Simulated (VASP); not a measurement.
# HfB2 (P6/mmm) in VASP: further runs

Aim: see how the results for HfB2 move with the level of theory and the settings. Levels: PBE-based screened hybrid with 25 % exact exchange, PBE. Tasks: single point.

All numbers are computed with VASP 6.6.1; they aren't measurements. Logs are shortened: lines on timing, memory, paths and dates and some standing lists are left out, and cuts for length are marked.

**1. The cell of the first run**

The structure is hexagonal, space group P6/mmm (No. 191). Conventional cell: a = 3.143 Å, b = 3.143 Å, c = 3.473 Å, α = 90.00°, β = 90.00°, γ = 120.00°. Within 3.3 Å of Hf (site symmetry 6/mmm) lie 12 B at 2.51 Å and 6 Hf at 3.14 Å. Within 2.4 Å of B (site symmetry -6m2) lie 3 B at 1.81 Å.

**2. Single point, PBE-based screened hybrid with 25 % exact exchange**

The input, POSCAR:

```
HfB2
1.0
    3.1433302019      0.0000000000      0.0000000000
   -1.5716651009      2.7222038073      0.0000000000
    0.0000000000      0.0000000000      3.4726475493
Hf B
1 2
Direct
    0.0000000000      0.0000000000      0.0000000000
    0.3333333333      0.6666666667      0.5000000000
    0.6666666667      0.3333333333      0.5000000000
```

The input, INCAR.step1:

```
  ALGO = Normal
  EDIFF = 1E-5
  ENCUT = 520
  GGA = PE
  ISIF = 2
  ISMEAR = 0
  LASPH = T
  LCHARG = F
  LREAL = F
  LWAVE = T
  NBANDS = 15
  NELM = 60
  PREC = Accurate
  SIGMA = 0.05
```

The input, INCAR.step2:

```
  AEXX = 0.25
  ALGO = Normal
  EDIFF = 1E-7
  ENCUT = 520
  GGA = PE
  HFSCREEN = 0.1
  ISIF = 2
  ISMEAR = 0
  ISTART = 1
  LASPH = T
  LCHARG = F
  LHFCALC = T
  LREAL = F
  LWAVE = F
  NBANDS = 15
  NELM = 60
  PREC = Accurate
  PRECFOCK = Normal
  SIGMA = 0.05
```

The input, KPOINTS:

```
k-points
0
Gamma
  6 6 6
```

Potentials or basis: VASP PAW PBE potentials, release 64 (Hf_pv, B).

Started as:

```sh
> cat potpaw_PBE.64/Hf_pv/POTCAR potpaw_PBE.64/B/POTCAR > POTCAR
> cp INCAR.step1 INCAR
> mpirun -np 1 vasp_std > vasp.out
> cp INCAR.step2 INCAR
> mpirun -np 1 vasp_std > vasp.out
```

OUTCAR:

```text
AEXX = 0.25
   EDIFF = 1E-7
   ENCUT = 520
   GGA = PE
   HFSCREEN = 0.1
   ISIF = 2
   ISMEAR = 0
   ISTART = 1
   LASPH = T
   LHFCALC = T
   LREAL = F
   NELM = 60
   PREC = Accurate
   PRECFOCK = Normal

 ion  position               nearest neighbor table
   1  0.000  0.000  0.000-   2 2.51   3 2.51   2 2.51   3 2.51   2 2.51   2 2.51   3 2.51   3 2.51
                             3 2.51   3 2.51   2 2.51   2 2.51
   2  0.333  0.667  0.500-   3 1.81   3 1.81   3 1.81   1 2.51   1 2.51   1 2.51   1 2.51   1 2.51
                             1 2.51
   3  0.667  0.333  0.500-   2 1.81   2 1.81   2 1.81   1 2.51   1 2.51   1 2.51   1 2.51   1 2.51
                             1 2.51

  LATTYP: Found a hexagonal cell.
 ALAT       =     3.1433302019
 C/A-ratio  =     1.1047670229

  Lattice vectors:

 A1 = (   3.1433302019,   0.0000000000,   0.0000000000)
 A2 = (  -1.5716651009,   2.7222038073,   0.0000000000)
 A3 = (   0.0000000000,   0.0000000000,   3.4726475493)

Analysis of symmetry for initial positions (statically):
=====================================================================
 Subroutine PRICEL returns:
 Original cell was already a primitive cell.

 Routine SETGRP: Setting up the symmetry group for a
 hexagonal supercell.

 Subroutine GETGRP returns: Found 24 space group operations
 (whereof 24 operations were pure point group operations)
 out of a pool of 24 trial point group operations.

The static configuration has the point symmetry D_6h.

Analysis of symmetry for dynamics (positions and initial velocities):
=====================================================================
 Subroutine PRICEL returns:
 Original cell was already a primitive cell.

 Routine SETGRP: Setting up the symmetry group for a
 hexagonal supercell.

 Subroutine GETGRP returns: Found 24 space group operations
 (whereof 24 operations were pure point group operations)
 out of a pool of 24 trial point group operations.

The dynamic configuration has the point symmetry D_6h.

 Subroutine INISYM returns: Found 24 space group operations
 (whereof 24 operations are pure point group operations),
 and found     1 'primitive' translations

----------------------------------------------------------------------------------------

                                     Primitive cell

  volume of cell :      29.7147

[... 104 lines left out ...]
   EFERMI =   0.00;   METHOD = LEGACY
   ISMEAR =     0;   SIGMA  =   0.05  broadening in eV -4-tet -1-fermi 0-gaus
   EFERMI_NEDOS =   21; number of points for ismear=-14 and -15
   IALGO  =     38    algorithm
   IMIX   =      1    mixing-type and parameters
     AMIX     =   0.40;   BMIX     =  1.00
     AMIX_MAG =   1.60;   BMIX_MAG =  1.00
  volume/ion in A,a.u.               =       9.90        66.84
  Fermi-wavevector in a.u.,A,eV,Ry     =   1.331857  2.516845 24.134612  1.773844
  Thomas-Fermi vector in A             =   2.460836
   LORBIT       =      0    0 simple, 1 ext, 2 COOP (PROOUT), +10 PAW based schemes
   GGA     = PE    functional components
   LHFCALC =     T    Hartree Fock is set to
   PRECFOCK=normal    Normal, Fast or Accurate (Low or Medium for compatibility)
   ENCUT4O =  -1.0   cutoff for four orbital integrals eV
   NKREDX  =     1    reduce k-point grid by
   NKREDY  =     1    reduce k-point grid by
   NKREDZ  =     1    reduce k-point grid by
   AEXX    =    0.2500 exact exchange contribution
   HFSCREEN=    0.1000 screening length (either q_TF or 0.3 A-1)
   HFSCREENC=   0.1000 screening length for correlation (either q_TF or 0.3 A-1)
   ENCUTFOCK=  -1.0 apply spherical cutoff to Coloumb kernel
   IVDW    =     0    specifies the selected vdW correction
   LEPSILON=     F    determine dielectric tensor
   LRPA    =     F    only Hartree local field effects (RPA)
 non-spin polarized calculation
 Gauss-broadening in eV      SIGMA  =   0.05
  energy-cutoff  :      520.00
  volume of cell :       29.71
 maximum number of plane-waves:       816
 NGX is ok and might be reduce to    24
  NGX = 18; NGY = 18; NGZ = 20

 number of electron      15.9999998 magnetization

 Free energy of the ion-electron system (eV)
  ---------------------------------------------------
  ext. energy  EPLUGINS =         0.00000000
  ---------------------------------------------------
  free energy    TOTEN  =       -30.26316268 eV

  energy without entropy =      -30.26191434  energy(sigma->0) =      -30.26253851

 E-fermi :   7.3241     XC(G=0): -10.0879

 val. band max:        7.0630325131   @ k =   0.1667   0.1667   0.1667
 cond. band min:       7.3479340148   @ k =   0.1667   0.1667   0.1667
 fundamental gap:      0.2849015017
 Fermi energy:         7.3240871971

 k-point     1 :       0.0000    0.0000    0.0000
  band No.  band energies     occupation
      1     -25.5988      2.00000
      2     -25.0341      2.00000
      3     -25.0341      2.00000
      4      -8.2101      2.00000
      5       4.0160      2.00000
      6       4.0160      2.00000
      7       4.1065      2.00000
      8       4.1329      2.00000
      9      12.5010      0.00000
     10      12.5010      0.00000
     11      13.2430      0.00000
     12      13.2430      0.00000
     13      13.3083      0.00000
     14      13.3690      0.00000
[... 401 lines left out ...]
      2     -25.6463      2.00000
      3     -25.1449      2.00000
      4      -4.8880      2.00000
      5       0.1494      2.00000
      6       0.8964      2.00000
      7       2.2763      2.00000
      8       4.5546      2.00000
      9      11.5729      0.00000
     10      12.3034      0.00000
     11      12.5252      0.00000
     12      14.5497      0.00000
     13      17.0158      0.00000
     14      17.7405      0.00000
     15      20.1172      0.00000

 [... further k-points ...]
[... 5 lines left out ...]
  --------------------------------------------------------------------------------------
  -------------------------------------------------------------------------------------
  Total       -0.5096251     -0.5096251     -0.8608674     -0.0000000     -0.0000000      0.0000000
  in kB      -27.4783142    -27.4783142    -46.4168334     -0.0000000     -0.0000000      0.0000000
  external PRESSURE =     -33.7911539 kB  Pullay stress =       0.0000000 kB

 VOLUME and BASIS-vectors are now :
 -----------------------------------------------------------------------------
  energy-cutoff  :      520.00
  volume of cell :       29.71
      direct lattice vectors                 reciprocal lattice vectors
     3.143330202  0.000000000  0.000000000     0.318133933  0.183674712  0.000000000
    -1.571665101  2.722203807  0.000000000     0.000000000  0.367349424  0.000000000
     0.000000000  0.000000000  3.472647549     0.000000000  0.000000000  0.287964726

 POSITION                                       TOTAL-FORCE (eV/Angst)
 -----------------------------------------------------------------------------------
      0.00000      0.00000      0.00000        -0.000000      0.000000      0.000000
     -0.00000      1.81480      1.73632         0.000000     -0.000000      0.000000
      1.57167      0.90740      1.73632        -0.000000      0.000000      0.000000
 -----------------------------------------------------------------------------------
    total drift:                               -0.000001     -0.000001     -0.000000

  FREE ENERGIE OF THE ION-ELECTRON SYSTEM (eV)
  ---------------------------------------------------
  free  energy   TOTEN  =       -30.2631626807 eV

  energy  without entropy=      -30.2619143357  energy(sigma->0) =      -30.26253851
```

OUTCAR.step1:

```text
EDIFF = 1E-5
   ENCUT = 520
   GGA = PE
   ISIF = 2
[... 663 lines left out ...]
      0.00000      0.00000      0.00000        -0.000000      0.000000      0.000000
     -0.00000      1.81480      1.73632         0.000000     -0.000000      0.000000
      1.57167      0.90740      1.73632        -0.000000      0.000000      0.000000
 -----------------------------------------------------------------------------------
    total drift:                               -0.000000      0.000000      0.000000

  FREE ENERGIE OF THE ION-ELECTRON SYSTEM (eV)
  ---------------------------------------------------
  free  energy   TOTEN  =       -26.3443158603 eV

  energy  without entropy=      -26.3430130743  energy(sigma->0) =      -26.34366447
```

Wall time 74 min (1 thread of Intel Xeon Platinum 8259CL at 2.50GHz (Skylake/Cascade Lake), shared host); peak memory 0.27 GiB.

What came out:

- Free energy: -30.2632 eV
- Pressure: -3.4 GPa
- Band gap on the k mesh: zero (bands 8 and 9 overlap by 1.49 eV)

Stress tensor (GPa, compression positive):
```
-2.75  0.00  0.00
 0.00 -2.75  0.00
 0.00  0.00 -4.64
```

Levels at points of the mesh, in eV from the Fermi level:
| k point | band 6 | band 7 | band 8 | band 9 | band 10 | band 11 |
| --- | --- | --- | --- | --- | --- | --- |
| (0.00, 0.00, 0.00) | -3.31 | -3.22 | -3.19 | 5.18 | 5.18 | 5.92 |
| (0.50, 0.00, 0.00) | -4.58 | -3.93 | -3.09 | 2.90 | 3.72 | 6.82 |
| (0.00, 0.00, 0.50) | -1.32 | -1.32 | 0.98 | 0.98 | 1.69 | 1.69 |
| (0.50, 0.00, 0.50) | -5.63 | -5.33 | -3.22 | 4.96 | 5.42 | 7.55 |

Caveat: the k points lie up to 0.38 Å⁻¹ apart, too coarse for converged energies and pressures of a metal; the PAW data sets were made with another functional, which shifts forces and pressure a little; spin-orbit coupling is left out, which moves the levels of the heavy elements.

**3. Single point, PBE, collinear spin**

The input, INCAR:

```
SYSTEM = HfB2
  PREC = Accurate
  ENCUT = 500
  EDIFF = 1E-6
  ISMEAR = 0
  SIGMA = 0.05
  LREAL = .FALSE.
  LASPH = .TRUE.
  NELM = 200
  ALGO = Normal
  ISIF = 2
  LWAVE = .FALSE.
  LCHARG = .FALSE.
  ISPIN = 2
  MAGMOM = 3 3 2
  LORBIT = 11
  LMAXMIX = 4
  GGA = PE
  NBANDS = 19
  GGA_COMPAT = .FALSE.
```

The input, KPOINTS:

```
regular mesh
0
G
  8 8 8
  0 0 0
```

POSCAR is that of step 2.

Potentials or basis: VASP PAW PBE potentials, release 64 (Hf_pv, B).

Started as:

```sh
> cat potpaw_PBE.64/Hf_pv/POTCAR potpaw_PBE.64/B/POTCAR > POTCAR
> mpirun -np 1 vasp_std > vasp.out
```

Run time: 50 s. Hardware: 1 thread of Intel Xeon (Emerald Rapids), shared host; peak memory 0.18 GiB.

It converged, with:

* Free energy: -26.3949 eV
* Pressure: 0.9 GPa
* Band gap on the k mesh: zero (filled and empty bands overlap)
* Net moment: 0.00 μB per cell
* Valence electrons inside the program's atomic spheres: Hf 8.72; B 1.94

Stress tensor (GPa, compression positive):
```
0.80 0.00 0.00
0.00 0.80 0.00
0.00 0.00 1.09
```

Levels at points of the mesh, in eV from the Fermi level:
Spin up:
```
           k point  band 5  band 6  band 7  band 8  band 9  band 10  band 11  band 12
(0.00, 0.00, 0.00)   -2.97   -2.91   -2.91   -2.74    4.04     4.04     4.71     4.71
(0.50, 0.00, 0.00)   -9.05   -4.09   -3.43   -2.85    2.13     2.75     5.60     5.72
(0.00, 0.00, 0.50)   -8.35   -1.20   -1.20    0.30    0.30     1.02     1.02     2.31
(0.50, 0.00, 0.50)   -7.49   -4.97   -4.69   -2.66    4.00     4.22     6.26     7.26
```
Spin down:
```csv
k point,band 6,band 7,band 8,band 9,band 10,band 11
"(0.00, 0.00, 0.00)",-2.91,-2.91,-2.74,4.04,4.04,4.71
"(0.50, 0.00, 0.00)",-4.09,-3.43,-2.85,2.13,2.75,5.60
"(0.00, 0.00, 0.50)",-1.20,-1.20,0.30,0.30,1.02,1.02
"(0.50, 0.00, 0.50)",-4.97,-4.69,-2.66,4.00,4.22,6.26
```

Caveat: spin-orbit coupling is left out, which moves the levels of the heavy elements.

**4. Single point, PBE**

The input, INCAR:

```
PREC = Accurate ; ENCUT = 500
EDIFF = 1E-6 ; ISMEAR = 0
SIGMA = 0.05 ; LREAL = F
LASPH = T ; NELM = 120
ALGO = Normal ; ISIF = 2
LWAVE = F ; LCHARG = F
GGA = PE ; NBANDS = 15
GGA_COMPAT = F
```

The input, KPOINTS:

```
regular mesh
0
Gamma
  8 8 8
```

POSCAR is that of step 3.

Started as:

```sh
> cat potpaw_PBE.64/Hf_pv/POTCAR potpaw_PBE.64/B/POTCAR > POTCAR
> mpirun -np 1 vasp_std > vasp.out
```

Run time: 13 s. Hardware: 1 thread of Intel Xeon 8481C, shared host; peak memory 0.16 GiB.

It converged, with:

```yaml
Free_energy: -26.3949 eV
Pressure: 0.9 GPa
Band_gap_on_the_k_mesh: zero (bands 8 and 9 overlap by 0.56 eV)
```

Stress tensor (GPa, compression positive):
```
0.81 0.00 0.00
0.00 0.81 0.00
0.00 0.00 1.09
```

Levels at points of the mesh, in eV from the Fermi level:
| k point | band 6 | band 7 | band 8 | band 9 | band 10 | band 11 |
| --- | --- | --- | --- | --- | --- | --- |
| (0.00, 0.00, 0.00) | -2.91 | -2.91 | -2.74 | 4.04 | 4.04 | 4.71 |
| (0.50, 0.00, 0.00) | -4.09 | -3.43 | -2.85 | 2.13 | 2.75 | 5.60 |
| (0.00, 0.00, 0.50) | -1.20 | -1.20 | 0.30 | 0.30 | 1.02 | 1.02 |
| (0.50, 0.00, 0.50) | -4.97 | -4.69 | -2.66 | 3.99 | 4.22 | 6.26 |

Caveat: spin-orbit coupling is left out, which moves the levels of the heavy elements.

**5. Single point, PBE**

The input, INCAR:

```
PREC = Accurate ; ENCUT = 500
EDIFF = 1E-6 ; ISMEAR = 0
SIGMA = 0.05 ; LREAL = False
LASPH = True ; NELM = 120
ALGO = Normal ; ISIF = 2
LWAVE = False ; LCHARG = False
GGA = PE ; ISYM = 0
NBANDS = 15 ; GGA_COMPAT = False
```

The input, KPOINTS:

```
Automatic mesh
0
Gamma
  8 8 8
```

POSCAR is that of step 4.

Started as:

```sh
> cat potpaw_PBE.64/Hf_pv/POTCAR potpaw_PBE.64/B/POTCAR > POTCAR
> mpirun -np 1 vasp_std > vasp.out
```

It took 90 s on 1 thread of Intel Xeon 8481C, shared host; peak memory 0.23 GiB.

Results (log left out):

* Free energy: -26.3949 eV
* Pressure: 0.9 GPa
* Band gap on the k mesh: zero (bands 8 and 9 overlap by 0.56 eV)

Stress tensor (GPa, compression positive):
```
0.81 0.00 0.00
0.00 0.81 0.00
0.00 0.00 1.09
```

Levels at points of the mesh, in eV from the Fermi level:
```csv
k point,band 4,band 5,band 6,band 7,band 8,band 9,band 10,band 11,band 12,band 13
"(0.00, 0.00, 0.00)",-13.74,-2.97,-2.91,-2.91,-2.74,4.04,4.04,4.71,4.71,4.96
"(0.50, 0.00, 0.00)",-9.77,-9.05,-4.09,-3.43,-2.85,2.13,2.75,5.60,5.72,6.34
"(0.00, 0.50, 0.00)",-9.77,-9.05,-4.09,-3.43,-2.85,2.13,2.75,5.60,5.72,6.34
"(0.50, 0.50, 0.00)",-9.77,-9.05,-4.09,-3.43,-2.85,2.13,2.75,5.60,5.72,6.34
"(0.00, 0.00, 0.50)",-11.32,-8.35,-1.20,-1.20,0.30,0.30,1.02,1.02,2.31,5.06
"(0.50, 0.00, 0.50)",-10.33,-7.49,-4.97,-4.69,-2.66,3.99,4.22,6.26,7.26,7.39
"(0.00, 0.50, 0.50)",-10.33,-7.49,-4.97,-4.69,-2.66,3.99,4.22,6.26,7.26,7.39
"(0.50, 0.50, 0.50)",-10.33,-7.49,-4.97,-4.69,-2.66,3.99,4.22,6.26,7.26,7.39
```

Caveat: spin-orbit coupling is left out, which moves the levels of the heavy elements.

**6. Overview**

| level | spin | k mesh | cutoff (eV) | grid for exact exchange (PRECFOCK) | share of exact exchange | screening parameter | gap on the mesh (eV) | pressure (GPa) |
| --- | --- | --- | --- | --- | --- | --- | --- | --- |
| PBE-based screened hybrid with 25 % exact exchange | off | 6 × 6 × 6 | 520 | Normal | 0.25 | 0.1 1/Å | none | -3.4 |
| PBE | collinear | 8 × 8 × 8 | 500 | - | - | - | none | 0.9 |
| PBE | off | 8 × 8 × 8 | 500 | - | - | - | none | 0.9 |

Alike in all rows: task single point; potentials or basis VASP PAW PBE potentials, release 64 (Hf_pv, B); cell as given; smearing gaussian 0.05 eV.

Caveats: some runs use coarse meshes; spin-orbit coupling is left out, which moves the levels of the heavy elements; the PAW data sets were made with another functional, which shifts forces and pressure a little (at least some runs).

Absolute energies hang on the potentials; compare differences alone.

The gap in the log of VASP goes by the Fermi energy; the results here count the filled bands.